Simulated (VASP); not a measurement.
Here is a VASP 6.6.1 calculation.

POSCAR

```
CdS
1.0
    4.1447607003      0.0000000000      0.0000000000
   -2.0723803502      3.5894680591      0.0000000000
    0.0000000000      0.0000000000      6.7380472289
Cd S
2 2
Direct
    0.6666666667      0.3333333333      0.5001275552
    0.3333333333      0.6666666667      0.0001275552
    0.6666666667      0.3333333333      0.8768724448
    0.3333333333      0.6666666667      0.3768724448
```

File INCAR.step1:

```
PREC = Accurate ; ENCUT = 550
ISMEAR = 0 ; SIGMA = 0.02
LREAL = False ; LASPH = True
NELM = 120 ; NBANDS = 26
GGA = PE ; ALGO = Normal
EDIFF = 1E-5 ; LWAVE = True
LCHARG = False ; GGA_COMPAT = False
```

Contents of INCAR.step2:

```
PREC = Accurate ; ENCUT = 550
EDIFF = 1E-6 ; ISMEAR = 0
SIGMA = 0.02 ; LREAL = False
LASPH = True ; NELM = 120
ALGO = Normal ; ISIF = 2
LWAVE = False ; LCHARG = False
METAGGA = R2SCAN ; LMIXTAU = True
LUSE_VDW = True ; IVDW_NL = 2
BPARAM = 11.95 ; CPARAM = 0.0093
NBANDS = 26 ; ISTART = 1
GGA_COMPAT = False
```

KPOINTS

```
Automatic mesh
0
Gamma
  9 9 4
```

Potentials or basis: VASP PAW PBE potentials, release 64 (Cd, S).

Run with:

```console
$ cat potpaw_PBE.64/Cd/POTCAR potpaw_PBE.64/S/POTCAR > POTCAR
$ cp INCAR.step1 INCAR
$ mpirun -np 1 vasp_std > vasp.out
$ cp INCAR.step2 INCAR
$ mpirun -np 1 vasp_std > vasp.out
```

Task: Predict the pressure.

Result: 0.3 GPa.

Task: Estimate the band gap on the k mesh.

Result: 1.60 eV.

Caveat: the PAW data sets were made with another functional, which shifts forces and pressure a little.

Time and hardware: the VASP run behind this (4 atoms in its input) took 5.1 min of wall time on one MPI rank of Intel Xeon (Emerald Rapids). The host was shared, so the time is rough.
